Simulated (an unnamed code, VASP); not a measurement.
## Two plane-wave programs on Al3GaN4

File POSCAR:

```
Al3GaN4
1.0
   -5.0380822009      0.0000000000     -0.0000609628
    0.0000000000     -3.1249488261      0.0000000000
   -4.5408554655      0.0000000000     10.8207310946
Al Ga N
6 2 8
Direct
   -0.1376714455      0.5000000000      0.7082775373
    0.3123285545      0.5000000000      0.2082775373
    0.9614407576      0.5000000000      0.0421009685
    0.5114407576      0.5000000000      0.5421009685
    0.2875706654      1.0000000000      0.7904722320
    0.7375706654      1.0000000000      0.2904722320
   -0.3614716964      1.0000000000      0.9577522322
    0.0885283036      1.0000000000      0.4577522322
    0.0272653657      1.0000000000      0.9578085062
    0.4772653657      1.0000000000      0.4578085062
    0.2399298792      0.5000000000      0.7082161458
    0.6899298792      0.5000000000      0.2082161458
    0.3340949478      0.5000000000      0.0449905032
   -0.1159050522      0.5000000000      0.5449905032
   -0.3322379240      1.0000000000      0.7875823748
    0.1177620760      1.0000000000      0.2875823748
```

Contents of INCAR.step1:

```
PREC = Accurate ; ENCUT = 520
ISMEAR = 0 ; SIGMA = 0.05
LREAL = Auto ; LASPH = T
NELM = 80 ; NBANDS = 56
GGA = PE ; ALGO = Normal
EDIFF = 1E-4 ; LWAVE = T
LCHARG = F
```

File INCAR.step2:

```
PREC = Accurate ; ENCUT = 520
EDIFF = 1E-7 ; ISMEAR = 0
SIGMA = 0.05 ; LREAL = Auto
LASPH = T ; NELM = 80
ALGO = Normal ; ISIF = 2
LWAVE = F ; LCHARG = T
METAGGA = R2SCAN ; LMIXTAU = T
LELF = T ; LVHAR = T
NBANDS = 56 ; ISTART = 1
```

The input KPOINTS:

```
regular mesh
0
Gamma
  5 7 2
```

Input for the unnamed code:

```yaml
crystal:
  lattice:
    - [-5.0380822009, 0.0, -6.09628e-05]
    - [0.0, -3.1249488261, 0.0]
    - [-4.5408554655, 0.0, 10.8207310946]
  atoms:
    - { symbol: Al, position: [-0.1376714455, 0.5, 0.7082775373] }
    - { symbol: Al, position: [0.3123285545, 0.5, 0.2082775373] }
    - { symbol: Al, position: [0.9614407576, 0.5, 0.0421009685] }
    - { symbol: Al, position: [0.5114407576, 0.5, 0.5421009685] }
    - { symbol: Al, position: [0.2875706654, 1.0, 0.790472232] }
    - { symbol: Al, position: [0.7375706654, 1.0, 0.290472232] }
    - { symbol: Ga, position: [-0.3614716964, 1.0, 0.9577522322] }
    - { symbol: Ga, position: [0.0885283036, 1.0, 0.4577522322] }
    - { symbol: "N", position: [0.0272653657, 1.0, 0.9578085062] }
    - { symbol: "N", position: [0.4772653657, 1.0, 0.4578085062] }
    - { symbol: "N", position: [0.2399298792, 0.5, 0.7082161458] }
    - { symbol: "N", position: [0.6899298792, 0.5, 0.2082161458] }
    - { symbol: "N", position: [0.3340949478, 0.5, 0.0449905032] }
    - { symbol: "N", position: [-0.1159050522, 0.5, 0.5449905032] }
    - { symbol: "N", position: [-0.332237924, 1.0, 0.7875823748] }
    - { symbol: "N", position: [0.117762076, 1.0, 0.2875823748] }
basis:
  ecutwfc: 500
kpoints:
  mp_grid: { grid: [5, 7, 2] }
hamiltonian:
  xc: r2scan
scf:
  occupations: { method: gaussian, width: 0.05 }
output:
  forces: true
  stress: true
  eigenvalues: true
```

Alike in both runs: task single point; functional r2SCAN; k mesh 5 × 7 × 2; occupations gaussian, width 0.05 eV; no spin polarisation.

```csv
,VASP,unnamed code
version,VASP 6.6.1,unnamed code
potentials or method,"VASP PAW PBE potentials, release 64 (Al, Ga_d, N)","scalar-relativistic, plane waves, PAW"
plane-wave cutoff (eV),520,500
valence electrons in the cell,84,84
```

VASP gave:

| Quantity | Value |
| --- | --- |
| gap on the k mesh at the Fermi level (eV) | 2.58 |
| least direct gap on the mesh (eV) | 2.58 |
| pressure (GPa) | 0.7 |
| traceless stress, the component that is largest in VASP (GPa) | -5.70 |
| rms of the force components (eV/Å) | 1.105 |

Which values does the unnamed code return?

gap on the k mesh at the Fermi level (eV): 2.58; least direct gap on the mesh (eV): 2.58; pressure (GPa): 0.7; traceless stress, the component that is largest in VASP (GPa): -5.67; rms of the force components (eV/Å): 1.106.

VASP's potentials were made for PBE, not for r2SCAN. Atom by atom the forces differ by 0.027 eV/Å (rms over components).

Run times:

|  | unnamed code | VASP |
| --- | --- | --- |
| wall time | 25 s | not given |
| run on | 2 threads | 1 core |
| processor | Arm Neoverse V1 | Intel Xeon Platinum 8488C (Sapphire Rapids) |
| launch command | `dft run input.yaml --threads 2 --pin off --max-ram 5120MiB --backend cpu --events-out ev --progress --plain --runs-dir out` | `mpirun -np 1 vasp_std > vasp.out` |

Each time is that of a single run on a shared host, so it is rough. A time includes anything else that the run computed. The unnamed code was a development build.
